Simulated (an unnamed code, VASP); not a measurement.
## Two plane-wave programs on TiO

```xyz
10
Lattice="4.6016 -2.0613 0.0034 4.6016 2.0613 0.0034 -1.7336 0.0000 5.5078" Properties=species:S:1:pos:R:3 pbc="T T T"
Ti   -0.8668    0.0000    2.7539
Ti    2.7903    0.0000    0.9443
Ti    4.6794    0.0000    4.5705
Ti    2.0346    0.0000    3.7260
Ti    5.4351    0.0000    1.7888
O     0.9676    0.0000    1.8884
O     6.5020    0.0000    3.6264
O     0.1225    0.0000    4.5858
O     7.3472    0.0000    0.9289
O     4.6016    0.0000    0.0034
```

Alike in both runs: functional PBEsol; k mesh 6 × 6 × 4; occupations gaussian, width 0.1 eV; no spin polarisation.

The unnamed code relaxed the structure, and its values are those at the end. VASP's run is a single point on that final structure, the one shown.

```csv
,VASP,unnamed code
version,VASP 6.6.1,unnamed code
potentials or method,"VASP PAW PBE potentials, release 64 (Ti_sv, O), cutoff 600 eV","scalar-relativistic, plane waves, PAW"
valence electrons in the cell,90,90
```

```csv
,VASP,unnamed code,unnamed code less VASP
gap on the k mesh at the Fermi level (eV),none,none,-
pressure (GPa),0.2,-0.3,-0.47
rms of the force components (eV/Å),0.016,0.014,-0.0015
```

VASP's potentials were made for PBE, not for PBEsol. A gap of «none» marks a metal or a gap that the smearing closes.

How long it took:

|  | unnamed code | VASP |
| --- | --- | --- |
| wall time | 101 s | not given |
| run on | 4 threads | 1 core |
| processor | Intel Xeon at 2.5 GHz (Skylake/Cascade Lake) | virtual AMD Turin |
| launch command | `dft run input.yaml --threads 4 --pin off --max-ram 10240MiB --backend cpu --events-out ev --progress --plain --runs-dir out` | `mpirun -np 1 vasp_std > vasp.out` |

Each run was timed once on a host shared with other jobs, which can slow it. The unnamed code's time covers its whole relaxation, of 6 steps. The unnamed code was a development build. These times show the scale of the cost.
